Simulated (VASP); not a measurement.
# WSeS in VASP: single point with PBEsol+D3(BJ)

Aim: the single point of WSeS with PBEsol+D3(BJ).

Everything below comes from runs of VASP 6.6.1. Logs are shortened: lines on timing, memory, paths and dates and some standing lists are left out, and cuts for length are marked.

## 1. The cell of the first run

The cell holds a slab with vacuum, 3 atoms: a = 3.211 Å, b = 3.211 Å, c = 24.760 Å, α = 90.00°, β = 90.00°, γ = 120.00°.

## 2. Single point, PBEsol+D3(BJ)

INCAR

```
PREC = Accurate ; ENCUT = 400
EDIFF = 1E-6 ; ISMEAR = 0
SIGMA = 0.04 ; LREAL = F
LASPH = T ; NELM = 120
ALGO = Normal ; ISIF = 2
LWAVE = F ; LCHARG = T
LDIPOL = T ; IDIPOL = 3
DIPOL = 0.5 0.5 0.636 ; GGA = PS
IVDW = 12 ; LELF = T
LVHAR = T ; LVACPOTAV = T
NBANDS = 20 ; GGA_COMPAT = F
NELMDL = -8
```

KPOINTS

```
Automatic mesh
0
Gamma
  12 12 1
```

POSCAR

```
WSeS
1.0
    3.2108861853      0.0000000000      0.0000000000
   -1.6054430927      2.7807090051      0.0000000000
    0.0000000000      0.0000000000     24.7600000000
S W Se
1 1 1
Direct
    0.6666666667      0.3333333333      0.5724176861
    0.3333333333      0.6666666667      0.6340221457
    0.6666666667      0.3333333333      0.7027342655
```

Potentials or basis: VASP PAW PBE potentials, release 64 (S, W_sv, Se).

Launch:

```sh
$ cat potpaw_PBE.64/S/POTCAR potpaw_PBE.64/W_sv/POTCAR potpaw_PBE.64/Se/POTCAR > POTCAR
$ mpirun -np 1 vasp_std > vasp.out
```

OUTCAR:

```text
PREC = Accurate
   ENCUT = 400
   EDIFF = 1E-6
   ISMEAR = 0
   LREAL = F
   LASPH = T
   NELM = 120
   ISIF = 2
   GGA = PS
   IVDW = 12
   NELMDL = -8
 IVDW          = 12

 ion  position               nearest neighbor table
   1  0.667  0.333  0.572-   2 2.40   2 2.40   2 2.40
   2  0.333  0.667  0.634-   1 2.40   1 2.40   1 2.40   3 2.52   3 2.52   3 2.52
   3  0.667  0.333  0.703-   2 2.52   2 2.52   2 2.52

  LATTYP: Found a hexagonal cell.
 ALAT       =     3.2108861853
 C/A-ratio  =     7.7112667878

  Lattice vectors:

 A1 = (   3.2108861853,   0.0000000000,   0.0000000000)
 A2 = (  -1.6054430927,   2.7807090051,   0.0000000000)
 A3 = (   0.0000000000,   0.0000000000,  24.7600000000)

Analysis of symmetry for initial positions (statically):
=====================================================================
 Subroutine PRICEL returns:
 Original cell was already a primitive cell.

 Routine SETGRP: Setting up the symmetry group for a
 hexagonal supercell.

 Subroutine GETGRP returns: Found  6 space group operations
 (whereof  6 operations were pure point group operations)
 out of a pool of 24 trial point group operations.

The static configuration has the point symmetry C_3v.

Analysis of symmetry for dynamics (positions and initial velocities):
=====================================================================
 Subroutine PRICEL returns:
 Original cell was already a primitive cell.

 Routine SETGRP: Setting up the symmetry group for a
 hexagonal supercell.

 Subroutine GETGRP returns: Found  6 space group operations
 (whereof  6 operations were pure point group operations)
 out of a pool of 24 trial point group operations.

The dynamic configuration has the point symmetry C_3v.

 Subroutine INISYM returns: Found  6 space group operations
 (whereof  6 operations are pure point group operations),
 and found     1 'primitive' translations

----------------------------------------------------------------------------------------

                                     Primitive cell

  volume of cell :     221.0707

  direct lattice vectors                    reciprocal lattice vectors
     3.210886185  0.000000000  0.000000000     0.311440500  0.179810257  0.000000000
    -1.605443093  2.780709005  0.000000000     0.000000000  0.359620513  0.000000000
     0.000000000  0.000000000 24.760000000     0.000000000  0.000000000  0.040387722

  length of vectors
     3.210886185  3.210886185 24.760000000     0.359620513  0.359620513  0.040387722

  position of ions in fractional coordinates (direct lattice)
     0.666666667  0.333333333  0.572417686
     0.333333333  0.666666667  0.634022146
     0.666666667  0.333333333  0.702734265

  ion indices of the primitive-cell ions
   primitive index   ion index
                 1           1
                 2           2
                 3           3

----------------------------------------------------------------------------------------

 KPOINTS: Automatic mesh

Automatic generation of k-mesh.
 Grid dimensions read from file:
 generate k-points for:   12   12    1

 Generating k-lattice:

  Cartesian coordinates                     Fractional coordinates (reciprocal lattice)
     0.025953375  0.014984188  0.000000000     0.083333333  0.000000000  0.000000000
     0.000000000  0.029968376  0.000000000     0.000000000  0.083333333  0.000000000
     0.000000000  0.000000000  0.040387722     0.000000000  0.000000000  1.000000000

  Length of vectors
     0.029968376  0.029968376  0.040387722

  Shift w.r.t. Gamma in fractional coordinates (k-lattice)
     0.000000000  0.000000000  0.000000000

 Subroutine IBZKPT returns following result:
 ===========================================

 Found     19 irreducible k-points:

 Following reciprocal coordinates:
            Coordinates               Weight
  0.000000  0.000000  0.000000      1.000000
  0.083333  0.000000  0.000000      6.000000
  0.166667  0.000000  0.000000      6.000000
  0.250000  0.000000  0.000000      6.000000
  0.333333  0.000000  0.000000      6.000000
  0.416667 -0.000000  0.000000      6.000000
[... 11 lines left out ...]
  0.333333  0.250000  0.000000     12.000000
  0.333333  0.333333  0.000000      2.000000
   k-points           NKPTS =     19   k-points in BZ     NKDIM =     19   number of bands    NBANDS=     20
   number of dos      NEDOS =    301   number of ions     NIONS =      3
   total plane-waves  NPLWV =  93312
   dimension x,y,z NGX =    24 NGY =   24 NGZ =  162
   dimension x,y,z NGXF=    48 NGYF=   48 NGZF=  324
   ions per type =               1   1   1
   NGX,Y,Z   is equivalent  to a cutoff of  12.43, 12.43, 10.88 a.u.
   NGXF,Y,Z  is equivalent  to a cutoff of  24.85, 24.85, 21.75 a.u.
 SYSTEM =  unknown system
   PREC   = accura    normal or accurate (medium, high low for compatibility)
   ISTART =      0    job   : 0-new  1-cont  2-samecut
   ICHARG =      2    charge: 1-file 2-atom 10-const
   ISPIN  =      1    spin polarized calculation?
   LNONCOLLINEAR =      F non collinear calculations
   LSORBIT =      F    spin-orbit coupling
   LASPH  =      T    aspherical Exc in radial PAW
   ENCUT  =  400.0 eV  29.40 Ry    5.42 a.u.   5.24  5.24 40.38*2*pi/ulx,y,z
   NELM   =    120;   NELMIN=  2; NELMDL= -8     # of ELM steps
   EDIFF  = 0.1E-05   stopping-criterion for ELM
   LREAL  =      F    real-space projection
   EDIFFG = 0.1E-04   stopping-criterion for IOM
   NSW    =      0    number of steps for IOM
   IBRION =     -1    ionic relax: 0-MD 1-quasi-New 2-CG
   NFREE  =      0    steps in history (QN), initial steepest desc. (CG)
   ISIF   =      2    stress and relaxation
   ISYM   =      2    0-nonsym 1-usesym 2-fastsym
   POTIM  = 0.5000    time-step for ionic-motion
   TEBEG  =    0.0;   TEEND  =   0.0 temperature during run
   PSTRESS=    0.0 pullay stress
   NELECT =      26.0000    total number of electrons
   NUPDOWN=      -1.0000    fix difference up-down
   EMIN   =  10.00;   EMAX   =-10.00  energy-range for DOS
   EFERMI =   0.00;   METHOD = LEGACY
   ISMEAR =     0;   SIGMA  =   0.04  broadening in eV -4-tet -1-fermi 0-gaus
   EFERMI_NEDOS =   21; number of points for ismear=-14 and -15
   IALGO  =     38    algorithm
   IMIX   =      4    mixing-type and parameters
     AMIX     =   0.40;   BMIX     =  1.00
     AMIX_MAG =   1.60;   BMIX_MAG =  1.00
  volume/ion in A,a.u.               =      73.69       497.29
  Fermi-wavevector in a.u.,A,eV,Ry     =   0.802088  1.515727  8.753252  0.643346
  Thomas-Fermi vector in A             =   1.909699
   LORBIT       =      0    0 simple, 1 ext, 2 COOP (PROOUT), +10 PAW based schemes
   GGA     = PS    functional components
   LHFCALC =     F    Hartree Fock is set to
   AEXX    =    0.0000 exact exchange contribution
   IVDW    =    12    specifies the selected vdW correction
   LEPSILON=     F    determine dielectric tensor
   LRPA    =     F    only Hartree local field effects (RPA)
 non-spin polarized calculation
 Gauss-broadening in eV      SIGMA  =   0.04
  energy-cutoff  :      400.00
  volume of cell :      221.07
 maximum number of plane-waves:      4040
 NGX is ok and might be reduce to    24
   NGX = 11   NGY = 11   NGZ = 81

 dipolmoment           0.000000      0.000000      0.000020 electrons x Angstroem

 number of electron      26.0000003 magnetization

 dipolmoment           0.000000      0.000000     -0.033459 electrons x Angstroem

 Free energy of the ion-electron system (eV)
  ---------------------------------------------------
  ext. energy  EPLUGINS =         0.00000000
  ---------------------------------------------------
  free energy    TOTEN  =       -24.21193044 eV

  energy without entropy =      -24.21193044  energy(sigma->0) =      -24.21193044

 E-fermi :  -2.1345     XC(G=0):  -3.2148

 val. band max:       -2.4517793804   @ k =   0.3333   0.3333   0.0000
 cond. band min:      -0.6494588829   @ k =   0.3333   0.3333   0.0000
 fundamental gap:      1.8023204976
 Fermi energy:        -2.1345182265

 k-point     1 :       0.0000    0.0000    0.0000
  band No.  band energies     occupation
      1     -76.3392      2.00000
      2     -40.6121      2.00000
      3     -40.4428      2.00000
      4     -40.4428      2.00000
      5     -17.3737      2.00000
      6     -15.7852      2.00000
[... 12 lines left out ...]
     19       2.8105      0.00000
     20       3.0289      0.00000

 k-point     2 :       0.0833    0.0000    0.0000
  band No.  band energies     occupation
      1     -76.3382      2.00000
      2     -40.6082      2.00000
      3     -40.4638      2.00000
      4     -40.4477      2.00000
      5     -17.2597      2.00000
      6     -15.7347      2.00000
[... 12 lines left out ...]
     19       3.0932      0.00000
     20       3.1693      0.00000

 k-point     3 :       0.1667    0.0000    0.0000
  band No.  band energies     occupation
      1     -76.3354      2.00000
      2     -40.5976      2.00000
      3     -40.5208      2.00000
      4     -40.4610      2.00000
      5     -16.9332      2.00000
      6     -15.5911      2.00000
[... 12 lines left out ...]
     19       3.5494      0.00000
     20       3.5950      0.00000

 k-point     4 :       0.2500    0.0000    0.0000
  band No.  band energies     occupation
      1     -76.3317      2.00000
      2     -40.5979      2.00000
      3     -40.5830      2.00000
      4     -40.4791      2.00000
      5     -16.4425      2.00000
      6     -15.3794      2.00000
[... 12 lines left out ...]
     19       4.1136      0.00000
     20       4.2431      0.00000

 k-point     5 :       0.3333    0.0000    0.0000
  band No.  band energies     occupation
      1     -76.3280      2.00000
      2     -40.6738      2.00000
      3     -40.5684      2.00000
      4     -40.4972      2.00000
      5     -15.8779      2.00000
      6     -15.1451      2.00000
[... 12 lines left out ...]
     19       4.4211      0.00000
     20       4.8172      0.00000

 k-point     6 :       0.4167   -0.0000    0.0000
  band No.  band energies     occupation
      1     -76.3252      2.00000
      2     -40.7287      2.00000
      3     -40.5576      2.00000
      4     -40.5104      2.00000
      5     -15.3922      2.00000
      6     -14.9538      2.00000
[... 12 lines left out ...]
     19       4.7443      0.00000
     20       5.0163      0.00000

 k-point     7 :       0.5000    0.0000    0.0000
  band No.  band energies     occupation
      1     -76.3242      2.00000
      2     -40.7487      2.00000
      3     -40.5537      2.00000
      4     -40.5152      2.00000
      5     -15.1928      2.00000
      6     -14.8773      2.00000
[... 12 lines left out ...]
     19       4.9732      0.00000
     20       5.1800      0.00000
[... 162 lines left out ...]
 k-point    15 :       0.3333    0.1667    0.0000
  band No.  band energies     occupation
      1     -76.3242      2.00000
      2     -40.7105      2.00000
      3     -40.5547      2.00000
      4     -40.5537      2.00000
      5     -15.2230      2.00000
      6     -14.8650      2.00000
[... 12 lines left out ...]
     19       5.4014      0.00000
     20       5.9600      0.00000

 k-point    16 :       0.4167    0.1667    0.0000
  band No.  band energies     occupation
      1     -76.3234      2.00000
      2     -40.7238      2.00000
      3     -40.5630      2.00000
      4     -40.5503      2.00000
      5     -15.0484      2.00000
      6     -14.7922      2.00000
[... 12 lines left out ...]
     19       5.8885      0.00000
     20       6.4171      0.00000

 k-point    17 :       0.2500    0.2500    0.0000
  band No.  band energies     occupation
      1     -76.3242      2.00000
      2     -40.6924      2.00000
      3     -40.5732      2.00000
      4     -40.5537      2.00000
      5     -15.2328      2.00000
      6     -14.8609      2.00000
[... 12 lines left out ...]
     19       5.3978      0.00000
     20       5.7380      0.00000

 k-point    18 :       0.3333    0.2500    0.0000
  band No.  band energies     occupation
      1     -76.3229      2.00000
      2     -40.6962      2.00000
      3     -40.6039      2.00000
      4     -40.5484      2.00000
      5     -14.9648      2.00000
      6     -14.7404      2.00000
[... 12 lines left out ...]
     19       5.0881      0.00000
     20       6.4386      0.00000

 k-point    19 :       0.3333    0.3333    0.0000
  band No.  band energies     occupation
      1     -76.3224      2.00000
      2     -40.6722      2.00000
      3     -40.6407      2.00000
      4     -40.5464      2.00000
      5     -14.8694      2.00000
      6     -14.6897      2.00000
[... 12 lines left out ...]
     19       4.4387      0.00000
     20       6.7335      0.00000

------------------------ aborting loop because EDIFF is reached ----------------------------------------

 Edisp (eV)   -0.80360

 E8    (eV) :    -0.5516

  FORCE on cell =-STRESS in cart. coord.  units (eV):
  Direction    XX          YY          ZZ          XY          YZ          ZX
  --------------------------------------------------------------------------------------
  -------------------------------------------------------------------------------------
  Total      -0.73579    -0.73579     0.23832     0.00000    -0.00000    -0.00000
  in kB      -5.33256    -5.33256     1.72720     0.00000    -0.00000    -0.00000
  external pressure =       -2.98 kB  Pullay stress =        0.00 kB

 VOLUME and BASIS-vectors are now :
 -----------------------------------------------------------------------------
  energy-cutoff  :      400.00
  volume of cell :      221.07
      direct lattice vectors                 reciprocal lattice vectors
     3.210886185  0.000000000  0.000000000     0.311440500  0.179810257  0.000000000
    -1.605443093  2.780709005  0.000000000     0.000000000  0.359620513  0.000000000
     0.000000000  0.000000000 24.760000000     0.000000000  0.000000000  0.040387722

 POSITION                                       TOTAL-FORCE (eV/Angst)
 -----------------------------------------------------------------------------------
      1.60544      0.92690     14.17306         0.000000      0.000000     -0.093443
     -0.00000      1.85381     15.69839        -0.000000      0.000000      0.019590
      1.60544      0.92690     17.39970        -0.000000      0.000000      0.073853
 -----------------------------------------------------------------------------------
    total drift:                                0.000000     -0.000000     -0.000156

  FREE ENERGIE OF THE ION-ELECTRON SYSTEM (eV)
  ---------------------------------------------------
  free  energy   TOTEN  =       -25.0155261630 eV

  energy  without entropy=      -25.0155261630  energy(sigma->0) =      -25.01552616

 vacuum level on the upper side and lower side of the slab         2.670         3.349
```

Wall time 2.1 min (1 thread of Intel Xeon 8481C, shared host); peak memory 0.33 GiB.

Results:

| Property | Result |
| --- | --- |
| Free energy | -25.0155 eV |
| Largest force | 0.093 eV/Å |
| Band gap on the k mesh | 1.80 eV |
| Dispersion energy per atom | -0.268 eV |

Forces on the atoms (eV/Å):
```
S    0.000  0.000 -0.093
W    0.000  0.000  0.020
Se   0.000  0.000  0.074
```

Caveat: the PAW data sets were made with another functional, which shifts forces and pressure a little; spin-orbit coupling is left out, which moves the levels of the heavy elements.
